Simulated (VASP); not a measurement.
## ZrBrCl: single point with PBE

ZrBrCl, a sheet with vacuum:

```xyz
3
Lattice="3.4261 0.0000 0.0000 -1.7131 2.9671 0.0000 0.0000 0.0000 31.1927" Properties=species:S:1:pos:R:3 pbc="T T T"
Zr    0.0000    0.0000    8.4076
Br    1.7131    0.9890   10.3398
Cl    0.0000    1.9781    6.6446
```

| Quantity | Value |
| --- | --- |
| Program | VASP 6.6.1 |
| Task | single point |
| Functional | PBE |
| Potentials or basis | VASP PAW PBE potentials, release 64 (Zr_sv, Br, Cl) |
| Cutoff | 400 eV |
| k mesh | 18 × 18 × 1 |
| Occupations | fermi-dirac, width 0.15 eV |
| Spin | no spin polarisation |
| Dipole correction | yes |
| Further INCAR settings | ALGO = Normal; EDIFF = 1e-06; NBANDS = 20; NELMDL = -8 |

```
Largest force          : 0.014 eV/Å
Band gap on the k mesh : zero (bands 13 and 14 overlap by 0.69 eV)
```

Forces in eV/Å, atoms in the order of the input:
```
Zr   0.000  0.000  0.004
Br   0.000  0.000  0.010
Cl   0.000  0.000 -0.014
```

Levels at points of the mesh, in eV from the Fermi level:
```csv
k point,band 11,band 12,band 13,band 14,band 15,band 16
"(0.00, 0.00, 0.00)",-2.79,-2.79,-0.92,0.60,0.60,2.26
"(0.50, 0.00, 0.00)",-4.72,-3.65,-1.59,2.53,2.77,3.21
```

Run time: 8.1 min on 1 thread of Intel Xeon 8481C (shared host), peak memory 0.45 GiB.
